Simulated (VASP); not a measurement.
# MgSi23O47 (a cell with a defect) in VASP: settings compared, part 2 of 2

VASP 6.6.1. The steps go on from the part before.

### 3 Single point, r2SCAN

POSCAR

```
MgSi23O47
1.0
   10.0416380600      0.0000000000      0.0000000000
   -5.0208190300      8.6963136500      0.0000000000
    0.0000000000      0.0000000000     11.0185484200
Si O Mg
23 47 1
Direct
    0.0116139400      0.2475259400      0.1648054900
    0.2733355100      0.2673488700     -0.0006931600
    0.2381935300      0.0200497300      0.3229843900
    0.0003419100      0.2334932600      0.6782774600
    0.2327017100     -0.0032582000      0.8355997300
   -0.0015852300      0.7287719800      0.1763179000
    0.2727729800      0.7622484700      0.0018559100
    0.1984080400      0.5874956600      0.2507161800
   -0.0117102300      0.7351573400      0.6696658400
    0.2518407100      0.7828262600      0.4939607300
    0.2251106000      0.4897413800      0.8343698000
    0.5047054900      0.2342687800      0.1650135700
    0.7607778700      0.2475662600     -0.0026206300
    0.7518824200      0.0115256600      0.3371220100
    0.5114622300      0.2279355200      0.6732776400
    0.7680941400      0.2567256900      0.5142234800
    0.7284349300     -0.0146521600      0.8316628200
    0.5204063200      0.7627799300      0.1558831400
    0.7659762800      0.7506128600     -0.0020852200
    0.7362833200      0.4879750400      0.3436394800
    0.4779130900      0.7329052700      0.6597372000
    0.7434653200      0.7505678000      0.5004342200
    0.7415949900      0.4864101700      0.8390171100
    0.0770942600      0.4075854300      0.2446122200
    0.1484462300      0.2272193800      0.1077886800
    0.2088309200      0.1545482700      0.3591053500
    0.4332082800      0.2974710500      0.0614672000
    0.3744467900      0.0698325100      0.2201888700
    0.0550529000      0.3635573300      0.7886905500
    0.3036555600      0.4217238800      0.9269722600
    0.1393861200      0.2140519600      0.6382393500
    0.2061164800      0.1241102700      0.9045867200
    0.4652540800      0.2971428900      0.5637221900
    0.3733466000      0.0683618900      0.7390633400
    0.0817385700      0.8734729900      0.2635080300
    0.2849859600      0.9462517700      0.4394299700
    0.1518984500      0.6902924200      0.1355150600
    0.1961315500      0.6600393200      0.3789849500
    0.4457164400      0.8173435200      0.0476654100
    0.3671664200      0.6160198600      0.2156816000
    0.0741184700      0.8700792300      0.7706862300
    0.2633977100      0.9047493400      0.9483458500
    0.1131166600      0.7120551500      0.5922143000
    0.2020578200      0.6165148900      0.9134689800
    0.4043490500      0.7975388300      0.5585136200
    0.3407690900      0.5772622400      0.7212858200
    0.5846062800      0.3649012900      0.2703452600
    0.7897736400      0.4138740100      0.4501370900
    0.6349968900      0.2044646300      0.1046341400
    0.7101892600      0.1280186900      0.4057709500
    0.9180947700      0.2658097600      0.0530097300
    0.9010165100      0.1024274800      0.2493278900
    0.5821056800      0.3505934400      0.7866836000
    0.8066635200      0.4144106500      0.9399416200
    0.6459957700      0.1911971000      0.6260812300
    0.6909557200      0.1063373200      0.9008305000
    0.9341031400      0.2934296200      0.5663028500
    0.8580496000      0.0707968500      0.7296537700
    0.6023353200      0.8978236200      0.2545593700
    0.7855330600      0.9108580400      0.4339004300
    0.6375174500      0.7087578600      0.1052256900
    0.7049352000      0.6205830000      0.3967048700
    0.9244414900      0.7670347700      0.0599931000
    0.8806598400      0.5710714600      0.2443153300
    0.5684114500      0.8554935400      0.7683474600
    0.7914996500      0.9058375800      0.9309678600
    0.5934752100      0.6910716000      0.5875718900
    0.7041951900      0.6112210400      0.9019683700
    0.8929195100      0.7837641000      0.5790235100
    0.8736301300      0.5727860400      0.7357978200
    0.2706149700      0.2471500600      0.5111995400
```

INCAR.step1

```
SYSTEM = MgSi23O47
PREC = Accurate ; ENCUT = 580
ISMEAR = -1 ; SIGMA = 0.01
LREAL = Auto ; LASPH = .TRUE.
NELM = 120 ; NBANDS = 229
GGA = PE ; ALGO = Normal
EDIFF = 1E-5 ; LWAVE = .TRUE.
LCHARG = .FALSE. ; GGA_COMPAT = .FALSE.
```

INCAR.step2

```
SYSTEM = MgSi23O47
PREC = Accurate ; ENCUT = 580
EDIFF = 1E-6 ; ISMEAR = -1
SIGMA = 0.01 ; LREAL = Auto
LASPH = .TRUE. ; NELM = 120
ALGO = Normal ; ISIF = 2
LWAVE = .FALSE. ; LCHARG = .FALSE.
METAGGA = R2SCAN ; LMIXTAU = .TRUE.
NBANDS = 229 ; ISTART = 1
GGA_COMPAT = .FALSE.
```

KPOINTS

```
regular mesh
0
G
  1 1 1
  0 0 0
```

Potentials or basis: VASP PAW PBE potentials, release 64 (Si, O, Mg).

Command:

```
> cat potpaw_PBE.64/Si/POTCAR potpaw_PBE.64/O/POTCAR potpaw_PBE.64/Mg/POTCAR > POTCAR
> cp INCAR.step1 INCAR
> mpirun -np 1 vasp_gam > vasp.out
> cp INCAR.step2 INCAR
> mpirun -np 1 vasp_gam > vasp.out
```

It took 51 min on 1 thread of Intel Xeon 8259CL, shared host; peak memory 1.3 GiB.

It converged, with:

| Quantity | Value |
| --- | --- |
| Free energy | -696.9767 eV |
| Pressure | -4.9 GPa |
| Largest force | 0.441 eV/Å |
| Band gap on the k mesh | 4.62 eV |

Forces in eV/Å, atoms in the order of the input:
```
Si   0.036 -0.026  0.026
Si   0.001  0.005  0.006
Si  -0.028 -0.048 -0.014
Si  -0.007 -0.041  0.014
Si  -0.090 -0.034  0.064
Si  -0.043  0.018  0.024
Si  -0.013  0.090 -0.095
Si   0.035 -0.137  0.128
Si  -0.002 -0.006 -0.014
Si   0.020 -0.032  0.017
Si  -0.035  0.050  0.024
Si   0.062  0.011 -0.004
Si   0.052 -0.001  0.029
Si  -0.014 -0.005 -0.006
Si   0.050 -0.026  0.066
Si   0.036  0.032 -0.043
Si  -0.043  0.005 -0.017
Si   0.019 -0.008  0.036
Si   0.001 -0.032 -0.025
Si  -0.042  0.011  0.003
Si   0.015 -0.046 -0.024
Si   0.014  0.033 -0.002
Si  -0.035  0.006  0.023
O    0.113  0.090 -0.264
O   -0.110  0.172 -0.169
O    0.309 -0.245  0.022
O   -0.086 -0.252  0.121
O   -0.207  0.247  0.131
O    0.323 -0.042 -0.179
O   -0.220 -0.204 -0.054
O   -0.298  0.089  0.022
O    0.265  0.069  0.075
O    0.095 -0.223  0.259
O   -0.140  0.191  0.085
O    0.242 -0.063 -0.092
O   -0.115 -0.222 -0.183
O    0.044  0.033  0.053
O    0.067  0.171 -0.124
O   -0.127 -0.305  0.193
O   -0.279  0.317 -0.128
O    0.229 -0.053 -0.109
O    0.024 -0.162 -0.141
O   -0.084  0.263 -0.057
O    0.241  0.099  0.080
O   -0.106 -0.188  0.109
O   -0.077  0.163  0.176
O    0.246 -0.051 -0.104
O   -0.122 -0.198 -0.122
O   -0.090  0.195 -0.148
O    0.273  0.057  0.122
O   -0.125 -0.093  0.165
O   -0.234  0.129 -0.007
O    0.259  0.007 -0.172
O   -0.207 -0.225 -0.119
O   -0.148  0.249 -0.167
O    0.272  0.088  0.077
O   -0.149 -0.265  0.190
O   -0.112  0.195  0.152
O    0.224 -0.091 -0.076
O   -0.175 -0.146 -0.100
O   -0.103  0.263 -0.165
O    0.241  0.018  0.151
O   -0.101 -0.156  0.172
O   -0.138  0.213  0.054
O    0.185 -0.006 -0.130
O   -0.165 -0.189 -0.070
O   -0.030  0.290 -0.038
O    0.283  0.065  0.101
O   -0.024 -0.246  0.040
O   -0.189  0.168  0.121
Mg   0.035 -0.034  0.028
```

Stress tensor (GPa, compression positive):
```
-4.96  0.02 -0.40
 0.02 -5.02  1.02
-0.40  1.02 -4.83
```

Levels at points of the mesh, in eV from the valence-band top:
| k point | band 185 | band 186 | band 187 | band 188 | band 189 | band 190 | band 191 | band 192 |
| --- | --- | --- | --- | --- | --- | --- | --- | --- |
| (0.00, 0.00, 0.00) | -0.48 | -0.43 | -0.29 | 0.00 | 4.62 | 6.11 | 6.58 | 6.87 |

Caveat: the k points lie up to 0.72 Å⁻¹ apart; the PAW data sets were made with another functional, which shifts forces and pressure a little.

### 4 Single point, r2SCAN

POSCAR

```
MgSi23O47
1.0
   10.0416380600      0.0000000000      0.0000000000
   -5.0208190300      8.6963136500      0.0000000000
    0.0000000000      0.0000000000     11.0185484200
Si O Mg
23 47 1
Direct
   -0.0157526100      0.2181670800      0.1584502700
    0.2604335400      0.2587422700     -0.0058606400
    0.2517769300      0.0595243300      0.3349946200
    0.0002843700      0.2328736500      0.6785162700
    0.2697824600      0.0038451100      0.8308996000
    0.0169070800      0.7894546400      0.1808042000
    0.2547901500      0.7558130700      0.0134046700
    0.2268930100      0.4566125800      0.3235225500
    0.0024058500      0.7418370900      0.6666254500
    0.2414027500      0.7564452400      0.4810145700
    0.2074045800      0.4902095200      0.8379685900
    0.5191396000      0.2719896900      0.1653212500
    0.7445903700      0.2492373000     -0.0034341400
    0.7352327800     -0.0187740600      0.3358793500
    0.5374234900      0.2388473200      0.6613321900
    0.7874100600      0.2562488200      0.4979325500
    0.7226160700     -0.0081193700      0.8299293200
    0.4934727500      0.7153040200      0.1755881000
    0.7566119100      0.7599221800      0.0005731300
    0.7668851000      0.5164671600      0.3433170700
    0.4656262200      0.7397622100      0.6636262400
    0.7374670000      0.7438675400      0.5149027500
    0.7510213500      0.5055287100      0.8331253700
    0.0637192100      0.3613184900      0.2574655000
    0.1155192300      0.1999974500      0.0879583000
    0.2367564300      0.2535536900      0.3689191300
    0.4174351000      0.3104741400      0.0720733800
    0.4114380700      0.1410466600      0.2636336100
    0.0399872400      0.3675898900      0.7823335400
    0.2831078200      0.4083429300      0.9192023200
    0.1478912700      0.2175714900      0.6589530200
    0.2257589600      0.1172471800      0.9043710200
    0.4566583000      0.2526819600      0.5418156500
    0.4220923100      0.0953906300      0.7487024300
    0.1019060400      0.9591740100      0.2495624500
    0.2588441300      0.9164542300      0.4143234500
    0.1388474300      0.7467970000      0.1208115600
    0.2246996600      0.5951239800      0.4072621600
    0.4024170900      0.7652491000      0.0822444400
    0.3783378300      0.5456101900      0.2394217400
    0.1253865300      0.8874089800      0.7458980400
    0.3064039800      0.9074691800      0.9318028300
    0.0868650100      0.6920026200      0.5633092300
    0.1797793200      0.6051364100      0.9259981100
    0.3927259300      0.8105668700      0.5666753700
    0.3273607300      0.5848211500      0.7263330100
    0.6435978800      0.4260152600      0.2357317700
    0.8102560200      0.4064337300      0.4219519900
    0.6057893000      0.1950180600      0.0946166400
    0.7106608600      0.1104962100      0.4035322500
    0.8985185000      0.2728914900      0.0637857200
    0.8630386300      0.0603534100      0.2276936900
    0.6059331700      0.3942687000      0.7478028400
    0.7817067500      0.4128581600      0.9400071300
    0.6817969300      0.2169763400      0.6191206200
    0.6891752100      0.1173786900      0.8940847300
    0.9521713300      0.2837285100      0.5489925300
    0.8537754500      0.0710594800      0.7269072200
    0.5715669900      0.8483613600      0.2790912900
    0.7925408700      0.8972537600      0.4321851600
    0.6207052700      0.6942805700      0.1021518700
    0.6941362600      0.5942014500      0.4312220500
    0.9142626200      0.8003782600      0.0718881800
    0.9217065900      0.6560295800      0.2808850200
    0.5617282700      0.8626876900      0.7688757500
    0.7766953000      0.9141441100      0.9355048900
    0.5780521100      0.6946831100      0.5887361000
    0.7145098500      0.6304071000      0.8966947000
    0.8816199600      0.7845320500      0.6038279500
    0.9081293500      0.5934135700      0.7534878700
    0.2942436000      0.2886272000      0.5397237700
```

INCAR.step1

```
ALGO = Normal
EDIFF = 1E-5
ENCUT = 580
GGA = PE
GGA_COMPAT = F
ISMEAR = -1
LASPH = T
LCHARG = F
LREAL = Auto
LWAVE = T
NBANDS = 229
NELM = 120
PREC = Accurate
SIGMA = 0.01
```

INCAR.step2

```
ALGO = Normal
EDIFF = 1E-6
ENCUT = 580
GGA_COMPAT = F
ISIF = 2
ISMEAR = -1
ISTART = 1
LASPH = T
LCHARG = F
LMIXTAU = T
LREAL = Auto
LWAVE = F
METAGGA = R2SCAN
NBANDS = 229
NELM = 120
PREC = Accurate
SIGMA = 0.01
```

KPOINTS

```
k-points
0
Gamma
  1 1 1
```

Command:

```
> cat potpaw_PBE.64/Si/POTCAR potpaw_PBE.64/O/POTCAR potpaw_PBE.64/Mg/POTCAR > POTCAR
> cp INCAR.step1 INCAR
> mpirun -np 1 vasp_gam > vasp.out
> cp INCAR.step2 INCAR
> mpirun -np 1 vasp_gam > vasp.out
```

Run time: 47 min. Hardware: 1 thread of Intel Xeon 8259CL, shared host; peak memory 1.3 GiB.

The run converged. Its results:

```
Free energy            : -693.3114 eV
Pressure               : -6.7 GPa
Largest force          : 0.392 eV/Å
Band gap on the k mesh : 2.67 eV
```

Forces on the atoms (eV/Å):
```
Si  -0.016  0.040 -0.029
Si   0.014 -0.003  0.014
Si   0.159 -0.133 -0.298
Si  -0.012 -0.057  0.021
Si   0.023  0.000  0.014
Si   0.005  0.028 -0.016
Si   0.043  0.033  0.030
Si  -0.150  0.084 -0.252
Si   0.014 -0.030  0.023
Si  -0.007 -0.006  0.130
Si  -0.045  0.035  0.045
Si   0.028 -0.047  0.044
Si   0.019 -0.001  0.000
Si  -0.019 -0.013 -0.010
Si   0.043 -0.056  0.039
Si   0.014  0.011 -0.040
Si  -0.091  0.011  0.017
Si   0.031 -0.048 -0.042
Si   0.014  0.003  0.030
Si  -0.024  0.024 -0.011
Si  -0.014  0.025  0.011
Si   0.007 -0.013  0.014
Si   0.014  0.029  0.041
O    0.355 -0.138 -0.065
O   -0.072  0.219 -0.042
O    0.043  0.020  0.080
O   -0.015 -0.237  0.062
O   -0.291  0.152 -0.063
O    0.355 -0.077 -0.149
O   -0.219 -0.165 -0.027
O   -0.293  0.142 -0.073
O    0.199  0.085  0.058
O    0.053 -0.019  0.330
O   -0.184  0.158 -0.028
O    0.278 -0.139  0.073
O   -0.089 -0.037 -0.030
O   -0.082  0.148 -0.145
O    0.068  0.028 -0.025
O   -0.055 -0.174  0.076
O   -0.239  0.161  0.085
O    0.123 -0.100  0.005
O   -0.188 -0.163 -0.057
O    0.028  0.283  0.061
O    0.252  0.106 -0.008
O   -0.029 -0.311  0.049
O   -0.064  0.143  0.131
O    0.103 -0.164  0.111
O   -0.151 -0.110  0.015
O   -0.019  0.345 -0.103
O    0.293  0.054  0.086
O   -0.088 -0.228  0.066
O   -0.141  0.180  0.114
O    0.297 -0.109  0.000
O   -0.131 -0.188 -0.162
O   -0.158  0.159 -0.202
O    0.266  0.047  0.100
O   -0.185 -0.187  0.213
O   -0.096  0.214  0.144
O    0.254 -0.034 -0.119
O   -0.237 -0.174 -0.047
O   -0.090  0.246 -0.072
O    0.237  0.202 -0.012
O   -0.084 -0.154  0.118
O   -0.172  0.012 -0.093
O    0.188 -0.010 -0.147
O   -0.122 -0.181 -0.109
O   -0.012  0.253  0.000
O    0.226  0.031  0.111
O    0.055 -0.251 -0.086
O   -0.291  0.146 -0.024
Mg   0.075 -0.104  0.024
```

Stress tensor (GPa, compression positive):
```
-5.22  1.99 -0.16
 1.99 -9.55 -0.08
-0.16 -0.08 -5.34
```

Levels at points of the mesh, in eV from the valence-band top:
```csv
k point,band 185,band 186,band 187,band 188,band 189,band 190,band 191,band 192
"(0.00, 0.00, 0.00)",-0.36,-0.25,-0.11,0.00,2.67,5.32,5.79,6.90
```

Caveat: the k points lie up to 0.72 Å⁻¹ apart; the PAW data sets were made with another functional, which shifts forces and pressure a little.

### 5 Summary

```tsv
level	cell	cutoff (eV)	gap on the mesh (eV)	pressure (GPa)	largest force (eV/Å)
PBE	as given, atomic positions A	520	4.05	0.1	0.12
r2SCAN	as given, atomic positions B	580	4.62	-4.9	0.44
r2SCAN	as given, atomic positions C	580	2.67	-6.7	0.39
```

Alike in all rows: task single point; potentials or basis VASP PAW PBE potentials, release 64 (Si, O, Mg); no spin polarisation; k mesh 1 × 1 × 1; smearing fermi-dirac 0.01 eV.

Caveats: all runs use coarse meshes; the PAW data sets were made with another functional, which shifts forces and pressure a little (at least some runs).

Total energies depend on the potentials used, so only differences within one code and one set of settings carry meaning.
